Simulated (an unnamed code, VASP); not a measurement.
## WSeS: VASP beside the unnamed code

Contents of INCAR:

```
  ALGO = Normal
  DIPOL = 0.5 0.5 0.623
  EDIFF = 1E-6
  ENCUT = 400
  GGA = PS
  GGA_COMPAT = False
  IDIPOL = 3
  ISIF = 2
  ISMEAR = 0
  IVDW = 12
  LASPH = True
  LCHARG = False
  LDIPOL = True
  LREAL = False
  LWAVE = False
  NBANDS = 20
  NELM = 120
  NELMDL = -8
  PREC = Accurate
  SIGMA = 0.04
```

Contents of KPOINTS:

```
k-points
0
Gamma
  12 12 1
```

The input POSCAR:

```
WSeS
1.0
    3.1813366854      0.0000000000      0.0000000000
   -1.5906683427      2.7551183875      0.0000000000
    0.0000000000      0.0000000000     24.6000000000
S W Se
1 1 1
Direct
    0.0000000000      0.0000000000      0.5577431944
    0.3333333333      0.6666666667      0.6201425059
    0.0000000000      0.0000000000      0.6897745053
```

Input for the unnamed code:

```yaml
crystal:
  lattice:
    - [3.1813366854, 0.0, 0.0]
    - [-1.5906683427, 2.7551183875, 0.0]
    - [0.0, 0.0, 24.6]
  atoms:
    - { symbol: S, position: [0.0, 0.0, 0.5577431944] }
    - { symbol: W, position: [0.3333333333, 0.6666666667, 0.6201425059] }
    - { symbol: Se, position: [0.0, 0.0, 0.6897745053] }
basis:
  ecutwfc: 420
kpoints:
  mp_grid: { grid: [12, 12, 1] }
hamiltonian:
  xc: pbesol
  dispersion: d3bj
  pseudopotentials: { kind: paw, paw: { folder: soft_1 } }
scf:
  occupations: { method: gaussian, width: 0.04 }
  n_extra_bands: 7
  max_iter: 160
output:
  forces: true
  eigenvalues: true
  write_density: true
  write_potential: true
  elf: true
  volumetric_format: npy
efield:
  axis: 3
  dipole_correction: true
```

Alike in both runs: task single point; functional PBEsol; dispersion D3(BJ); k mesh 12 × 12 × 1; occupations gaussian, width 0.04 eV; no spin polarisation.

|  | VASP | unnamed code |
| --- | --- | --- |
| version | VASP 6.6.1 | unnamed code |
| potentials or method | VASP PAW PBE potentials, release 64 (S, W_sv, Se), cutoff 400 eV | scalar-relativistic, plane waves, PAW |
| valence electrons in the cell | 26 | 36 |

|  | VASP | unnamed code | unnamed code less VASP |
| --- | --- | --- | --- |
| gap on the k mesh at the Fermi level (eV) | 1.80 | 1.80 | -0.001 |
| least direct gap on the mesh (eV) | 1.94 | 1.94 | +0.001 |
| rms of the force components (eV/Å) | 0.049 | 0.043 | -0.0060 |

VASP's potentials were made for PBE, not for PBEsol, and the unnamed code warns of the same on its side. Atom by atom the forces differ by 0.027 eV/Å (rms over components). VASP's potentials hold 26 valence electrons a cell and the unnamed code's 36, so a difference there can come from the potentials and not from the codes.

Neither program's run includes spin-orbit coupling.

How long it took:

- unnamed code: 9.9 s of wall time on 2 threads of an Intel Xeon Platinum 8488C (Sapphire Rapids), started by `dft run input.yaml --threads 2 --pin off --max-ram 5120MiB --backend cpu --events-out ev --progress --plain --runs-dir out`.

Each time is that of a single run on a host shared with other jobs, which can slow it. A run may also have computed things that aren't shown. The unnamed code was a development build.
